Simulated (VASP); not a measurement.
# TiH2 in VASP: single point with PBE

Aim: the single point of TiH2 with PBE.

Everything below comes from runs of VASP 6.6.1. Logs are shortened: lines on timing, memory, paths and dates and some standing lists are left out, and cuts for length are marked.

### Step 1. The cell of the first run

The cell holds a sheet with vacuum, 3 atoms: a = 2.815 Å, b = 6.431 Å, c = 23.800 Å, α = 90.00°, β = 90.00°, γ = 90.00°.

### Step 2. Single point, PBE, collinear spin

INCAR

```
  PREC = Accurate
  ENCUT = 520
  EDIFF = 1E-6
  ISMEAR = 0
  SIGMA = 0.1
  LREAL = False
  LASPH = True
  NELM = 150
  ALGO = Normal
  ISIF = 2
  LWAVE = False
  LCHARG = False
  ISPIN = 2
  MAGMOM = 1.13 0 0
  LORBIT = 11
  LMAXMIX = 4
  LDIPOL = True
  IDIPOL = 3
  DIPOL = 0.5 0.5 0.294
  GGA = PE
  NBANDS = 18
```

KPOINTS

```
Automatic mesh
0
Gamma
  16 8 1
```

POSCAR

```
TiH2
1.0
    2.8153072739      0.0000000000      0.0000000000
    0.0000000000      6.4311659604      0.0000000000
    0.0000000000      0.0000000000     23.8000000000
Ti H
1 2
Direct
    0.0000000000      0.0000000000      0.2941176471
    0.5000000000      0.8027780036      0.2941176471
    0.5000000000      0.1972219964      0.2941176471
```

Potentials or basis: VASP PAW PBE potentials, release 64 (Ti_sv, H).

Run with:

```bash
$ cat potpaw_PBE.64/Ti_sv/POTCAR potpaw_PBE.64/H/POTCAR > POTCAR
$ mpirun -np 1 vasp_std > vasp.out
```

OUTCAR:

```text
PREC = Accurate
   ENCUT = 520
   EDIFF = 1E-6
   ISMEAR = 0
   LREAL = False
   LASPH = True
   NELM = 150
   ISIF = 2
   ISPIN = 2
   LORBIT = 11
   GGA = PE

 ion  position               nearest neighbor table
   1  0.000  0.000  0.294-   2 1.89   3 1.89   2 1.89   3 1.89
   2  0.500  0.803  0.294-   1 1.89   1 1.89
   3  0.500  0.197  0.294-   1 1.89   1 1.89

  LATTYP: Found a simple orthorhombic cell.
 ALAT       =     2.8153072739
 B/A-ratio  =     2.2843566740
 C/A-ratio  =     8.4537841466

  Lattice vectors:

 A1 = (   2.8153072739,   0.0000000000,   0.0000000000)
 A2 = (   0.0000000000,   6.4311659604,   0.0000000000)
 A3 = (   0.0000000000,   0.0000000000,  23.8000000000)

Analysis of symmetry for initial positions (statically):
=====================================================================
 Subroutine PRICEL returns:
 Original cell was already a primitive cell.

 Routine SETGRP: Setting up the symmetry group for a
 simple orthorhombic supercell.

 Subroutine GETGRP returns: Found  8 space group operations
 (whereof  4 operations were pure point group operations)
 out of a pool of  8 trial point group operations.

The static configuration has the point symmetry C_2v.
 The point group associated with its full space group is D_2h.

Analysis of symmetry for dynamics (positions and initial velocities):
=====================================================================
 Subroutine PRICEL returns:
 Original cell was already a primitive cell.

 Routine SETGRP: Setting up the symmetry group for a
 simple orthorhombic supercell.

 Subroutine GETGRP returns: Found  8 space group operations
 (whereof  4 operations were pure point group operations)
 out of a pool of  8 trial point group operations.

The dynamic configuration has the point symmetry C_2v.
 The point group associated with its full space group is D_2h.

Analysis of structural, dynamic, and magnetic symmetry:
=====================================================================
 Subroutine PRICEL returns:
 Original cell was already a primitive cell.

 Routine SETGRP: Setting up the symmetry group for a
 simple orthorhombic supercell.

 Subroutine GETGRP returns: Found  8 space group operations
 (whereof  4 operations were pure point group operations)
 out of a pool of  8 trial point group operations.

The overall configuration has the point symmetry C_2v.
 The point group associated with its full space group is D_2h.

 Subroutine INISYM returns: Found  8 space group operations
 (whereof  4 operations are pure point group operations),
 and found     1 'primitive' translations

----------------------------------------------------------------------------------------

                                     Primitive cell

  volume of cell :     430.9159

  direct lattice vectors                    reciprocal lattice vectors
     2.815307274  0.000000000  0.000000000     0.355201015  0.000000000  0.000000000
     0.000000000  6.431165960  0.000000000     0.000000000  0.155492800  0.000000000
     0.000000000  0.000000000 23.800000000     0.000000000  0.000000000  0.042016807

  length of vectors
     2.815307274  6.431165960 23.800000000     0.355201015  0.155492800  0.042016807

  position of ions in fractional coordinates (direct lattice)
     0.000000000  0.000000000  0.294117647
     0.500000000  0.802778004  0.294117647
     0.500000000  0.197221996  0.294117647

  ion indices of the primitive-cell ions
   primitive index   ion index
                 1           1
                 2           2
                 3           3

----------------------------------------------------------------------------------------

 KPOINTS: Automatic mesh

Automatic generation of k-mesh.
 Grid dimensions read from file:
 generate k-points for:   16    8    1

 Generating k-lattice:

  Cartesian coordinates                     Fractional coordinates (reciprocal lattice)
     0.022200063  0.000000000  0.000000000     0.062500000  0.000000000  0.000000000
     0.000000000  0.019436600  0.000000000     0.000000000  0.125000000  0.000000000
     0.000000000  0.000000000  0.042016807     0.000000000  0.000000000  1.000000000

  Length of vectors
     0.022200063  0.019436600  0.042016807

  Shift w.r.t. Gamma in fractional coordinates (k-lattice)
     0.000000000  0.000000000  0.000000000

 Subroutine IBZKPT returns following result:
 ===========================================

 Found     45 irreducible k-points:

 Following reciprocal coordinates:
            Coordinates               Weight
  0.000000  0.000000  0.000000      1.000000
  0.062500  0.000000  0.000000      2.000000
  0.125000  0.000000  0.000000      2.000000
  0.187500  0.000000  0.000000      2.000000
  0.250000  0.000000  0.000000      2.000000
  0.312500  0.000000  0.000000      2.000000
[... 16 lines left out ...]
  0.250000  0.250000  0.000000      4.000000
  0.312500  0.250000  0.000000      4.000000
 [... further k-points ...]
   k-points           NKPTS =     45   k-points in BZ     NKDIM =     45   number of bands    NBANDS=     18
   number of dos      NEDOS =    301   number of ions     NIONS =      3
   total plane-waves  NPLWV = 207360
   dimension x,y,z NGX =    24 NGY =   48 NGZ =  180
   dimension x,y,z NGXF=    48 NGYF=   96 NGZF=  360
   ions per type =               1   2
   NGX,Y,Z   is equivalent  to a cutoff of  14.17, 12.41, 12.57 a.u.
   NGXF,Y,Z  is equivalent  to a cutoff of  28.34, 24.82, 25.15 a.u.
 SYSTEM =  unknown system
   PREC   = accura    normal or accurate (medium, high low for compatibility)
   ISTART =      0    job   : 0-new  1-cont  2-samecut
   ICHARG =      2    charge: 1-file 2-atom 10-const
   ISPIN  =      2    spin polarized calculation?
   LNONCOLLINEAR =      F non collinear calculations
   LSORBIT =      F    spin-orbit coupling
   LASPH  =      T    aspherical Exc in radial PAW
   ENCUT  =  520.0 eV  38.22 Ry    6.18 a.u.   5.23 11.96 44.25*2*pi/ulx,y,z
   NELM   =    150;   NELMIN=  2; NELMDL= -5     # of ELM steps
   EDIFF  = 0.1E-05   stopping-criterion for ELM
   LREAL  =      F    real-space projection
[... 7 lines left out ...]
   TEBEG  =    0.0;   TEEND  =   0.0 temperature during run
   PSTRESS=    0.0 pullay stress
   NELECT =      14.0000    total number of electrons
   NUPDOWN=      -1.0000    fix difference up-down
   EMIN   =  10.00;   EMAX   =-10.00  energy-range for DOS
   EFERMI =   0.00;   METHOD = LEGACY
   ISMEAR =     0;   SIGMA  =   0.10  broadening in eV -4-tet -1-fermi 0-gaus
   EFERMI_NEDOS =   21; number of points for ismear=-14 and -15
   IALGO  =     38    algorithm
   IMIX   =      4    mixing-type and parameters
     AMIX     =   0.40;   BMIX     =  1.00
     AMIX_MAG =   1.60;   BMIX_MAG =  1.00
  volume/ion in A,a.u.               =     143.64       969.32
  Fermi-wavevector in a.u.,A,eV,Ry     =   0.522380  0.987155  3.712772  0.272881
  Thomas-Fermi vector in A             =   1.541158
   LORBIT       =     11    0 simple, 1 ext, 2 COOP (PROOUT), +10 PAW based schemes
   GGA     = PE    functional components
   LHFCALC =     F    Hartree Fock is set to
   AEXX    =    0.0000 exact exchange contribution
   IVDW    =     0    specifies the selected vdW correction
   LEPSILON=     F    determine dielectric tensor
   LRPA    =     F    only Hartree local field effects (RPA)
 spin polarized calculation
 Gauss-broadening in eV      SIGMA  =   0.10
  energy-cutoff  :      520.00
  volume of cell :      430.92
 maximum number of plane-waves:     11676
 NGX is ok and might be reduce to    24
   NGX = 11   NGY = 23   NGZ = 89

 dipolmoment           0.000000      0.000000      0.000093 electrons x Angstroem

 number of electron      13.9999992 magnetization       1.9999974

 dipolmoment           0.000000      0.000000     -0.000006 electrons x Angstroem

 Free energy of the ion-electron system (eV)
  ---------------------------------------------------
  ext. energy  EPLUGINS =         0.00000000
  ---------------------------------------------------
  free energy    TOTEN  =       -12.80690194 eV

  energy without entropy =      -12.79408243  energy(sigma->0) =      -12.80049218

 E-fermi :  -3.0618     XC(G=0):  -1.3074

 val. band max:       -3.1127252154   @ k =   0.3750   0.5000   0.0000
 cond. band min:      -3.0602540447   @ k =   0.4375   0.0000   0.0000
 fundamental gap:      0.0524711707
 Fermi energy:        -3.0618163387

 spin component 1

 k-point     1 :       0.0000    0.0000    0.0000
  band No.  band energies     occupation
      1     -60.8829      1.00000
      2     -37.3236      1.00000
      3     -37.1371      1.00000
      4     -36.7633      1.00000
      5      -8.9720      1.00000
      6      -5.8862      1.00000
[... 10 lines left out ...]
     17       1.6371      0.00000
     18       1.8663      0.00000

 k-point     2 :       0.0625    0.0000    0.0000
  band No.  band energies     occupation
      1     -60.8806      1.00000
      2     -37.3217      1.00000
      3     -37.1345      1.00000
      4     -36.7827      1.00000
      5      -8.8833      1.00000
      6      -5.9511      1.00000
[... 10 lines left out ...]
     17       1.7215      0.00000
     18       1.9284      0.00000

 k-point     3 :       0.1250    0.0000    0.0000
  band No.  band energies     occupation
      1     -60.8741      1.00000
      2     -37.3161      1.00000
      3     -37.1272      1.00000
      4     -36.8376      1.00000
      5      -8.6244      1.00000
      6      -6.1292      1.00000
[... 412 lines left out ...]
 k-point    23 :       0.2500    0.2500    0.0000
  band No.  band energies     occupation
      1     -60.8529      1.00000
      2     -37.2978      1.00000
      3     -37.1031      1.00000
      4     -37.0141      1.00000
      5      -7.6537      1.00000
      6      -6.6989      1.00000
[... 10 lines left out ...]
     17       2.7202      0.00000
     18       3.0778      0.00000

 k-point    24 :       0.3125    0.2500    0.0000
  band No.  band energies     occupation
      1     -60.8413      1.00000
      2     -37.2879      1.00000
      3     -37.1082      1.00000
      4     -37.0901      1.00000
      5      -7.0647      1.00000
      6      -6.9328      1.00000
[... 10 lines left out ...]
     17       3.3463      0.00000
     18       3.6104      0.00000

 [... further k-points ...]

 spin component 2

 k-point     1 :       0.0000    0.0000    0.0000
  band No.  band energies     occupation
      1     -59.4805      1.00000
      2     -35.8775      1.00000
      3     -35.7344      1.00000
      4     -35.3847      1.00000
      5      -8.5009      1.00000
      6      -5.8101      1.00000
[... 10 lines left out ...]
     17       1.9338      0.00000
     18       2.3287      0.00000

 k-point     2 :       0.0625    0.0000    0.0000
  band No.  band energies     occupation
      1     -59.4782      1.00000
      2     -35.8747      1.00000
      3     -35.7325      1.00000
      4     -35.4042      1.00000
      5      -8.4183      1.00000
      6      -5.8632      1.00000
[... 10 lines left out ...]
     17       2.0260      0.00000
     18       2.3838      0.00000

 k-point     3 :       0.1250    0.0000    0.0000
  band No.  band energies     occupation
      1     -59.4717      1.00000
      2     -35.8668      1.00000
      3     -35.7271      1.00000
      4     -35.4593      1.00000
      5      -8.1767      1.00000
      6      -6.0117      1.00000
[... 412 lines left out ...]
 k-point    23 :       0.2500    0.2500    0.0000
  band No.  band energies     occupation
      1     -59.4505      1.00000
      2     -35.8407      1.00000
      3     -35.7092      1.00000
      4     -35.6366      1.00000
      5      -7.2629      1.00000
      6      -6.5180      1.00000
[... 10 lines left out ...]
     17       3.1514      0.00000
     18       3.2762      0.00000

 k-point    24 :       0.3125    0.2500    0.0000
  band No.  band energies     occupation
      1     -59.4389      1.00000
      2     -35.8265      1.00000
      3     -35.7310      1.00000
      4     -35.6995      1.00000
      5      -6.7645      1.00000
      6      -6.6787      1.00000
[... 10 lines left out ...]
     17       3.6338      0.00000
     18       3.8348      0.00000

 [... further k-points ...]

------------------------ aborting loop because EDIFF is reached ----------------------------------------

 vacuum level on the upper side and lower side of the slab       (xc-potential included)        -0.143        -0.145

  FORCE on cell =-STRESS in cart. coord.  units (eV):
  Direction    XX          YY          ZZ          XY          YZ          ZX
  --------------------------------------------------------------------------------------
  -------------------------------------------------------------------------------------
  Total       -0.0039638      0.0091817     -0.0302381      0.0000000      0.0000000      0.0000000
  in kB       -0.0147377      0.0341382     -0.1124275      0.0000000      0.0000000      0.0000000
  external PRESSURE =      -0.0310090 kB  Pullay stress =       0.0000000 kB

 VOLUME and BASIS-vectors are now :
 -----------------------------------------------------------------------------
  energy-cutoff  :      520.00
  volume of cell :      430.92
      direct lattice vectors                 reciprocal lattice vectors
     2.815307274  0.000000000  0.000000000     0.355201015  0.000000000  0.000000000
     0.000000000  6.431165960  0.000000000     0.000000000  0.155492800  0.000000000
     0.000000000  0.000000000 23.800000000     0.000000000  0.000000000  0.042016807

 POSITION                                       TOTAL-FORCE (eV/Angst)
 -----------------------------------------------------------------------------------
      0.00000      0.00000      7.00000        -0.000000      0.000000     -0.000000
      1.40765      5.16280      7.00000         0.000000     -0.009831      0.000000
      1.40765      1.26837      7.00000        -0.000000      0.009831      0.000000
 -----------------------------------------------------------------------------------
    total drift:                                0.000000     -0.000000     -0.000029

  FREE ENERGIE OF THE ION-ELECTRON SYSTEM (eV)
  ---------------------------------------------------
  free  energy   TOTEN  =       -12.8069019352 eV

  energy  without entropy=      -12.7940824320  energy(sigma->0) =      -12.80049218

 vacuum level on the upper side and lower side of the slab         0.438         0.436

 total charge

# of ion       s       p       d       tot
------------------------------------------
    1        2.178   6.099   1.887  10.165
    2        0.557   0.006   0.000   0.563
    3        0.557   0.006   0.000   0.563
--------------------------------------------------
tot          3.293   6.111   1.887  11.291

 magnetization (x)

# of ion       s       p       d       tot
------------------------------------------
    1        0.027   0.019   1.431   1.478
    2       -0.018   0.003   0.000  -0.015
    3       -0.018   0.003   0.000  -0.015
--------------------------------------------------
tot         -0.009   0.025   1.431   1.447
```

Wall time 33 min (1 thread of Intel Xeon Platinum 8259CL at 2.50GHz (Skylake/Cascade Lake), shared host); peak memory 0.97 GiB.

Results:

* Free energy: -12.8069 eV
* Largest force: 0.010 eV/Å
* Band gap on the k mesh: zero (filled and empty bands overlap)
* Net moment: 2.00 μB per cell
* Site moments: Ti +1.48; H -0.01 μB
* Valence electrons inside the program's atomic spheres: Ti 10.16; H 0.56

Forces on the atoms (eV/Å):
```
Ti   0.000  0.000  0.000
H    0.000 -0.010  0.000
H    0.000  0.010  0.000
```

Levels at points of the mesh, in eV from the Fermi level:
Spin up:
```tsv
k point	band 6	band 7	band 8	band 9	band 10	band 11
(0.00, 0.00, 0.00)	-2.82	-1.06	-0.69	0.19	0.94	1.27
(0.50, 0.00, 0.00)	-2.77	-1.21	0.01	0.84	0.90	4.95
(0.00, 0.50, 0.00)	-3.07	-0.97	-0.65	0.15	1.12	1.27
(0.50, 0.50, 0.00)	-2.71	-1.21	0.02	0.89	0.89	4.96
```
Spin down:
| k point | band 3 | band 4 | band 5 | band 6 | band 7 | band 8 | band 9 | band 10 |
| --- | --- | --- | --- | --- | --- | --- | --- | --- |
| (0.00, 0.00, 0.00) | -32.67 | -32.32 | -5.44 | -2.75 | 0.36 | 0.90 | 1.10 | 1.79 |
| (0.50, 0.00, 0.00) | -32.74 | -32.62 | -3.99 | -2.54 | 0.48 | 1.66 | 1.92 | 2.25 |
| (0.00, 0.50, 0.00) | -32.67 | -32.32 | -5.36 | -3.00 | 0.57 | 0.83 | 1.12 | 2.09 |
| (0.50, 0.50, 0.00) | -32.74 | -32.62 | -4.03 | -2.47 | 0.49 | 1.65 | 2.00 | 2.27 |

The gap in the log of VASP goes by the Fermi energy; the results here count the filled bands.